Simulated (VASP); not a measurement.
Wanted: the native input for a VASP 6.6.1 run.

| Quantity | Value |
| --- | --- |
| Task | relaxation of cell and atoms |
| Functional | PBEsol |
| Potentials or basis | VASP PAW PBE potentials, release 64 (Na_pv, Cl) |
| Cutoff | 500 eV |
| k mesh | 12 × 12 × 12 |
| Occupations | gaussian, width 0.02 eV |
| Spin | no spin polarisation |
| Target pressure | 60 GPa |
| Dipole correction | no |
| Further INCAR settings | ALGO = Normal; EDIFF = 1e-07; IBRION = 2; EDIFFG = -0.004; NSW = 70; ISIF = 3 |

The structure of NaCl lies in POSCAR:

```
NaCl
1.0
    0.0000000000      2.3044786135      2.3044786135
    2.3044786135      0.0000000000      2.3044786135
    2.3044786135      2.3044786135      0.0000000000
Na Cl
1 1
Direct
    0.0000000000      0.0000000000      0.0000000000
    0.5000000000      0.5000000000      0.5000000000
```

These files were run (other wordings do the same):

INCAR

```
SYSTEM = NaCl
PREC = Accurate ; ENCUT = 500
EDIFF = 1E-7 ; ISMEAR = 0
SIGMA = 0.02 ; LREAL = .False.
LASPH = .True. ; NELM = 120
ALGO = Normal ; ISIF = 3
LWAVE = .False. ; LCHARG = .False.
GGA = PS ; IBRION = 2
NSW = 70 ; EDIFFG = -0.004
PSTRESS = 600.0 ; GGA_COMPAT = .False.
NELMIN = 4
```

KPOINTS

```
regular mesh
0
Gamma
  12 12 12
  0 0 0
```

Potentials or basis: VASP PAW PBE potentials, release 64 (Na_pv, Cl).

Run with:

```bash
$ cat potpaw_PBE.64/Na_pv/POTCAR potpaw_PBE.64/Cl/POTCAR > POTCAR
$ mpirun -np 1 vasp_std > vasp.out
```

Results of the run:

The relaxed volume is 12.29 Å³/atom, the relaxed cell is a = 3.263 Å, b = 3.263 Å, c = 3.263 Å, α = 60.00°, β = 60.00°, γ = 60.00° and the space group after relaxing (to 0.1 Å) is Fm-3m (No. 225). The energy change on relaxing (the run minimises the enthalpy) is -18.3 meV/atom. The ionic steps are 3 and the pressure after relaxing is 60.0 GPa. The band gap on the k mesh is 6.23 eV (least direct gap 7.71 eV).

Caveat: the cell is relaxed towards a set pressure, so the run minimises the enthalpy, not the energy; the PAW data sets were made with another functional, which shifts forces and pressure a little.

Run time: 45 s on 1 thread of Intel(R) Xeon(R) Processor (Emerald Rapids), with other jobs on the host, peak memory 0.14 GiB.
